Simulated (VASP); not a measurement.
# Al3Si2I (Cm) in VASP: single point with PBE

Aim: the single point of Al3Si2I with PBE.

Program: VASP 6.6.1. These are calculated values, not measurements. Logs are shortened: lines on timing, memory, paths and dates and some standing lists are left out, and cuts for length are marked.

### Step 1. The cell of the first run

Symmetry: Cm, No. 8, monoclinic system. The conventional cell has a = 11.058 Å, b = 4.279 Å, c = 7.240 Å, α = 90.00°, β = 130.19°, γ = 90.00°. Al (site symmetry m) has 3 Si at 2.56 to 2.62 Å and 3 I at 2.73 to 3.54 Å and 3 Al at 2.99 to 3.41 Å within 3.6 Å. Within 3.4 Å of Al (site symmetry m) lie 3 Si at 2.55 to 2.59 Å and 1 I at 2.77 Å and 3 Al at 2.97 to 3.37 Å. Al (site symmetry m) has 4 Si at 2.63 to 2.64 Å and 6 Al at 2.97 to 3.41 Å within 3.5 Å. Within 3.2 Å of Si (site symmetry m) lie 1 Si at 2.44 Å and 5 Al at 2.56 to 2.64 Å. Within 3.2 Å of Si (site symmetry m) lie 1 Si at 2.44 Å and 5 Al at 2.55 to 2.63 Å. I (site symmetry m) has 8 Al at 2.73 to 3.71 Å and 6 Si at 3.48 to 3.71 Å within 3.8 Å.

The cell was generated, and may not be a known phase.

### Step 2. Single point, PBE

File INCAR:

```
SYSTEM = Al3Si2I
PREC     = Accurate       ! precision mode
ENCUT    = 500            ! plane-wave cutoff, eV
EDIFF    = 1E-6           ! SCF threshold, eV
ISMEAR   = 0              ! smearing method
SIGMA    = 0.15           ! smearing width, eV
LREAL    = .False.        ! projectors in reciprocal space
LASPH    = .True.         ! aspherical terms in the spheres
NELM     = 120            ! most SCF steps
ALGO     = Normal         ! electronic algorithm
ISIF     = 2              ! what is computed and relaxed
LWAVE    = .False.        ! write WAVECAR
LCHARG   = .True.         ! write CHGCAR
GGA      = PE             ! functional
LELF     = .True.         ! ELF
LVHAR    = .True.       
NBANDS   = 21             ! bands
GGA_COMPAT= .False.
```

File KPOINTS:

```
regular mesh
0
Gamma
  3 3 2
  0 0 0
```

File POSCAR:

```
Al3Si2I
1.0
    5.4916405480     -2.1393254028     -0.6430171783
    5.4916405480      2.1393254028     -0.6430171783
   -5.6998283693      0.0000000000      6.2354063130
Al Si I
3 2 1
Direct
    0.8531298787      0.8531298787      0.5326008383
    0.8545127063      0.8545127063      1.0078761802
    0.1581039676      0.1581039676      0.0724980631
    0.5282775124      0.5282775124      0.0900935586
    0.5293019901      0.5293019901      0.8026961707
    0.0766739149      0.0766739149      0.4942352191
```

Potentials or basis: VASP PAW PBE potentials, release 64 (Al, Si, I).

Launch:

```console
cat potpaw_PBE.64/Al/POTCAR potpaw_PBE.64/Si/POTCAR potpaw_PBE.64/I/POTCAR > POTCAR
mpirun -np 1 vasp_std > vasp.out
```

OUTCAR:

```text
SYSTEM = Al3Si2I
   PREC = Accurate
   ENCUT = 500
   EDIFF = 1E-6
   ISMEAR = 0
   LREAL = .False.
   LASPH = .True.
   NELM = 120
   ISIF = 2
   GGA = PE

 ion  position               nearest neighbor table
   1  0.853  0.853  0.533-   4 2.56   5 2.62   5 2.62   6 2.73   3 2.99
   2  0.855  0.855  0.008-   5 2.55   4 2.59   4 2.59   6 2.77   3 2.97
   3  0.158  0.158  0.072-   5 2.63   5 2.63   4 2.64   4 2.64   2 2.97   1 2.99
   4  0.528  0.528  0.090-   5 2.44   1 2.56   2 2.59   2 2.59   3 2.64   3 2.64
   5  0.529  0.529  0.803-   4 2.44   2 2.55   1 2.62   1 2.62   3 2.63   3 2.63
   6  0.077  0.077  0.494-   1 2.73   2 2.77

  Warning from LATTYP: Got some problem with cell dimensions!
  Tried to take original basis but could not verify dimensions!
  LATTYP: Found a base centered monoclinic cell.
 ALAT       =    11.0583157850
 B/A-ratio  =     0.3869170395
 C/A-ratio  =     0.6546706626
 COS(beta)  =    -0.6453451977

  Lattice vectors:

 A1 = (  -5.4916405480,   2.1393254028,   0.6430171783)
 A2 = (  -5.4916405480,  -2.1393254028,   0.6430171783)
 A3 = (   5.2834527267,   0.0000000000,   4.9493719564)

Analysis of symmetry for initial positions (statically):
=====================================================================
 Subroutine PRICEL returns:
 Original cell was already a primitive cell.

 Routine SETGRP: Setting up the symmetry group for a
 base centered monoclinic supercell.

 Subroutine GETGRP returns: Found  2 space group operations
 (whereof  2 operations were pure point group operations)
 out of a pool of  4 trial point group operations.

The static configuration has the point symmetry C_1h.

Analysis of symmetry for dynamics (positions and initial velocities):
=====================================================================
 Subroutine PRICEL returns:
 Original cell was already a primitive cell.

 Routine SETGRP: Setting up the symmetry group for a
 base centered monoclinic supercell.

 Subroutine GETGRP returns: Found  2 space group operations
 (whereof  2 operations were pure point group operations)
 out of a pool of  4 trial point group operations.

The dynamic configuration has the point symmetry C_1h.

 Subroutine INISYM returns: Found  2 space group operations
 (whereof  2 operations are pure point group operations),
 and found     1 'primitive' translations

----------------------------------------------------------------------------------------

                                     Primitive cell

  volume of cell :     130.8305

  direct lattice vectors                    reciprocal lattice vectors
     5.491640548 -2.139325403 -0.643017178     0.101960620 -0.233718535  0.093202913
     5.491640548  2.139325403 -0.643017178     0.101960620  0.233718535  0.093202913
    -5.699828369  0.000000000  6.235406313     0.021029080  0.000000000  0.179597302

  length of vectors
     5.928600187  5.928600187  8.447978180     0.271490524  0.271490524  0.180824260

  position of ions in fractional coordinates (direct lattice)
     0.853129879  0.853129879  0.532600838
     0.854512706  0.854512706  0.007876180
     0.158103968  0.158103968  0.072498063
     0.528277512  0.528277512  0.090093559
     0.529301990  0.529301990  0.802696171
     0.076673915  0.076673915  0.494235219

  ion indices of the primitive-cell ions
   primitive index   ion index
                 1           1
                 2           2
                 3           3
                 4           4
                 5           5
                 6           6

----------------------------------------------------------------------------------------

 KPOINTS: regular mesh

Automatic generation of k-mesh.
 Grid dimensions read from file:
 generate k-points for:    3    3    2

 Generating k-lattice:

  Cartesian coordinates                     Fractional coordinates (reciprocal lattice)
     0.033986873 -0.077906178  0.031067638     0.333333333 -0.000000000  0.000000000
     0.033986873  0.077906178  0.031067638    -0.000000000  0.333333333  0.000000000
     0.010514540  0.000000000  0.089798651     0.000000000  0.000000000  0.500000000

  Length of vectors
     0.090496841  0.090496841  0.090412130

  Shift w.r.t. Gamma in fractional coordinates (k-lattice)
     0.000000000  0.000000000  0.000000000

 Subroutine IBZKPT returns following result:
 ===========================================

 Found      8 irreducible k-points:

 Following reciprocal coordinates:
            Coordinates               Weight
  0.000000  0.000000  0.000000      1.000000
  0.333333 -0.000000  0.000000      4.000000
  0.333333  0.333333  0.000000      2.000000
 -0.333333  0.333333  0.000000      2.000000
  0.000000  0.000000  0.500000      1.000000
  0.333333  0.000000  0.500000      4.000000
  0.333333  0.333333  0.500000      2.000000
 -0.333333  0.333333  0.500000      2.000000
   k-points           NKPTS =      8   k-points in BZ     NKDIM =      8   number of bands    NBANDS=     21
   number of dos      NEDOS =    301   number of ions     NIONS =      6
   total plane-waves  NPLWV = 147456
   dimension x,y,z NGX =    48 NGY =   48 NGZ =   64
   dimension x,y,z NGXF=    96 NGYF=   96 NGZF=  128
   ions per type =               3   2   1
   NGX,Y,Z   is equivalent  to a cutoff of  13.46, 13.46, 12.59 a.u.
   NGXF,Y,Z  is equivalent  to a cutoff of  26.92, 26.92, 25.19 a.u.
 SYSTEM =  Al3Si2I
   PREC   = accura    normal or accurate (medium, high low for compatibility)
   ISTART =      0    job   : 0-new  1-cont  2-samecut
   ICHARG =      2    charge: 1-file 2-atom 10-const
   ISPIN  =      1    spin polarized calculation?
   LNONCOLLINEAR =      F non collinear calculations
   LSORBIT =      F    spin-orbit coupling
   LASPH  =      T    aspherical Exc in radial PAW
   ENCUT  =  500.0 eV  36.75 Ry    6.06 a.u.  10.81 10.81 15.40*2*pi/ulx,y,z
   NELM   =    120;   NELMIN=  2; NELMDL= -5     # of ELM steps
   EDIFF  = 0.1E-05   stopping-criterion for ELM
   LREAL  =      F    real-space projection
[... 7 lines left out ...]
   TEBEG  =    0.0;   TEEND  =   0.0 temperature during run
   PSTRESS=    0.0 pullay stress
   NELECT =      24.0000    total number of electrons
   NUPDOWN=      -1.0000    fix difference up-down
   EMIN   =  10.00;   EMAX   =-10.00  energy-range for DOS
   EFERMI =   0.00;   METHOD = LEGACY
   ISMEAR =     0;   SIGMA  =   0.15  broadening in eV -4-tet -1-fermi 0-gaus
   EFERMI_NEDOS =   21; number of points for ismear=-14 and -15
   IALGO  =     38    algorithm
   IMIX   =      4    mixing-type and parameters
     AMIX     =   0.40;   BMIX     =  1.00
     AMIX_MAG =   1.60;   BMIX_MAG =  1.00
  volume/ion in A,a.u.               =      21.81       147.15
  Fermi-wavevector in a.u.,A,eV,Ry     =   0.930198  1.757820 11.772697  0.865269
  Thomas-Fermi vector in A             =   2.056561
   LORBIT       =      0    0 simple, 1 ext, 2 COOP (PROOUT), +10 PAW based schemes
   GGA     = PE    functional components
   LHFCALC =     F    Hartree Fock is set to
   AEXX    =    0.0000 exact exchange contribution
   IVDW    =     0    specifies the selected vdW correction
   LEPSILON=     F    determine dielectric tensor
   LRPA    =     F    only Hartree local field effects (RPA)
 non-spin polarized calculation
 Gauss-broadening in eV      SIGMA  =   0.15
  energy-cutoff  :      500.00
  volume of cell :      130.83
 maximum number of plane-waves:      3336
 NGX is ok and might be reduce to    48

 number of electron      24.0000000 magnetization

 Free energy of the ion-electron system (eV)
  ---------------------------------------------------
  ext. energy  EPLUGINS =         0.00000000
  ---------------------------------------------------
  free energy    TOTEN  =       -23.22170387 eV

  energy without entropy =      -23.20977260  energy(sigma->0) =      -23.21573824

 E-fermi :   6.2864     XC(G=0):  -9.4873

 val. band max:        6.1923700001   @ k =  -0.3333   0.3333   0.0000
 cond. band min:       6.3130878274   @ k =   0.0000   0.0000   0.5000
 fundamental gap:      0.1207178273
 Fermi energy:         6.2863699691

 k-point     1 :       0.0000    0.0000    0.0000
  band No.  band energies     occupation
      1      -7.6850      2.00000
      2      -3.9570      2.00000
      3      -0.9655      2.00000
      4       0.8512      2.00000
      5       1.3134      2.00000
      6       1.8682      2.00000
[... 13 lines left out ...]
     20      12.5534      0.00000
     21      12.6193      0.00000

 k-point     2 :       0.3333   -0.0000    0.0000
  band No.  band energies     occupation
      1      -7.4427      2.00000
      2      -3.4683      2.00000
      3      -0.8670      2.00000
      4       0.1459      2.00000
      5       0.7030      2.00000
      6       1.3406      2.00000
[... 13 lines left out ...]
     20      11.6696      0.00000
     21      11.9676      0.00000

 k-point     3 :       0.3333    0.3333    0.0000
  band No.  band energies     occupation
      1      -7.5289      2.00000
      2      -3.9609      2.00000
      3      -2.3800      2.00000
      4       0.1193      2.00000
      5       2.4874      2.00000
      6       2.6664      2.00000
[... 13 lines left out ...]
     20      10.5355      0.00000
     21      11.4016      0.00000

 k-point     4 :      -0.3333    0.3333    0.0000
  band No.  band energies     occupation
      1      -7.3819      2.00000
      2      -3.1341      2.00000
      3      -1.8481      2.00000
      4      -0.5077      2.00000
      5       0.0728      2.00000
      6       1.9194      2.00000
[... 13 lines left out ...]
     20      10.3261      0.00000
     21      11.0353      0.00000

 k-point     5 :       0.0000    0.0000    0.5000
  band No.  band energies     occupation
      1      -7.5673      2.00000
      2      -4.2179      2.00000
      3      -1.3896      2.00000
      4       0.3340      2.00000
      5       1.6198      2.00000
      6       1.9751      2.00000
[... 13 lines left out ...]
     20      11.3954      0.00000
     21      11.7345      0.00000

 k-point     6 :       0.3333    0.0000    0.5000
  band No.  band energies     occupation
      1      -7.4246      2.00000
      2      -3.4056      2.00000
      3      -1.1578      2.00000
      4      -0.0462      2.00000
      5       0.6324      2.00000
      6       1.2853      2.00000
[... 13 lines left out ...]
     20      11.1211      0.00000
     21      12.0200      0.00000

 k-point     7 :       0.3333    0.3333    0.5000
  band No.  band energies     occupation
      1      -7.5804      2.00000
      2      -4.0686      2.00000
      3      -1.4154      2.00000
      4      -0.1084      2.00000
      5       0.8468      2.00000
      6       2.9089      2.00000
[... 13 lines left out ...]
     20      10.5659      0.00000
     21      11.7824      0.00000

 k-point     8 :      -0.3333    0.3333    0.5000
  band No.  band energies     occupation
      1      -7.4098      2.00000
      2      -3.5078      2.00000
      3      -1.0617      2.00000
      4      -0.3342      2.00000
      5       1.2221      2.00000
      6       1.6147      2.00000
[... 13 lines left out ...]
     20      11.1702      0.00000
     21      11.7511      0.00000

------------------------ aborting loop because EDIFF is reached ----------------------------------------

  FORCE on cell =-STRESS in cart. coord.  units (eV):
  Direction    XX          YY          ZZ          XY          YZ          ZX
  --------------------------------------------------------------------------------------
  -------------------------------------------------------------------------------------
  Total        0.1735008     -0.0533977      0.0586823      0.0000000      0.0000000     -0.1609302
  in kB        2.1247258     -0.6539185      0.7186355      0.0000000      0.0000000     -1.9707842
  external PRESSURE =       0.7298142 kB  Pullay stress =       0.0000000 kB

 VOLUME and BASIS-vectors are now :
 -----------------------------------------------------------------------------
  energy-cutoff  :      500.00
  volume of cell :      130.83
      direct lattice vectors                 reciprocal lattice vectors
     5.491640548 -2.139325403 -0.643017178     0.101960620 -0.233718535  0.093202913
     5.491640548  2.139325403 -0.643017178     0.101960620  0.233718535  0.093202913
    -5.699828369  0.000000000  6.235406313     0.021029080  0.000000000  0.179597302

 POSITION                                       TOTAL-FORCE (eV/Angst)
 -----------------------------------------------------------------------------------
      6.33443      0.00000      2.22383        -0.038361      0.000000      0.070138
      9.34046      0.00000     -1.04982         0.002966      0.000000     -0.002887
      1.32327      0.00000      0.24873         0.003999      0.000000     -0.014949
      5.28870      0.00000     -0.11761        -0.017798      0.000000     -0.010592
      1.23824      0.00000      4.32444         0.001243      0.000000     -0.017898
     -1.97492      0.00000      2.98315         0.047951      0.000000     -0.023812
 -----------------------------------------------------------------------------------
    total drift:                                0.000386      0.000000      0.000072

  FREE ENERGIE OF THE ION-ELECTRON SYSTEM (eV)
  ---------------------------------------------------
  free  energy   TOTEN  =       -23.2217038719 eV

  energy  without entropy=      -23.2097726021  energy(sigma->0) =      -23.21573824
```

Run time: 65 s. Hardware: 1 thread of Intel Xeon (Emerald Rapids), shared host; peak memory 0.37 GiB.

Results:

| Item | Value |
| --- | --- |
| Free energy | -23.2217 eV |
| Pressure | 0.1 GPa |
| Largest force | 0.080 eV/Å |
| Band gap on the k mesh | 0.12 eV (least direct gap 0.31 eV) |

Forces in eV/Å, atoms in the order of the input:
```
Al  -0.038  0.000  0.070
Al   0.003  0.000 -0.003
Al   0.004  0.000 -0.015
Si  -0.018  0.000 -0.011
Si   0.001  0.000 -0.018
I    0.048  0.000 -0.024
```

Levels at points of the mesh, in eV from the valence-band top:
| k point | band 8 | band 9 | band 10 | band 11 | band 12 | band 13 | band 14 | band 15 | band 16 | band 17 |
| --- | --- | --- | --- | --- | --- | --- | --- | --- | --- | --- |
| (0.00, 0.00, 0.00) | -2.64 | -2.48 | -1.58 | -1.23 | -0.89 | 0.38 | 1.02 | 1.15 | 1.56 | 3.09 |
| (0.00, 0.00, 0.50) | -2.78 | -1.91 | -1.64 | -0.87 | -0.18 | 0.12 | 1.17 | 2.25 | 2.36 | 3.04 |

Caveat: the k points lie up to 0.57 Å⁻¹ apart; semilocal functionals underestimate gaps, and a narrow one can read as zero; spin-orbit coupling is left out, which moves the levels of the heavy elements. A k mesh can miss the band edges.
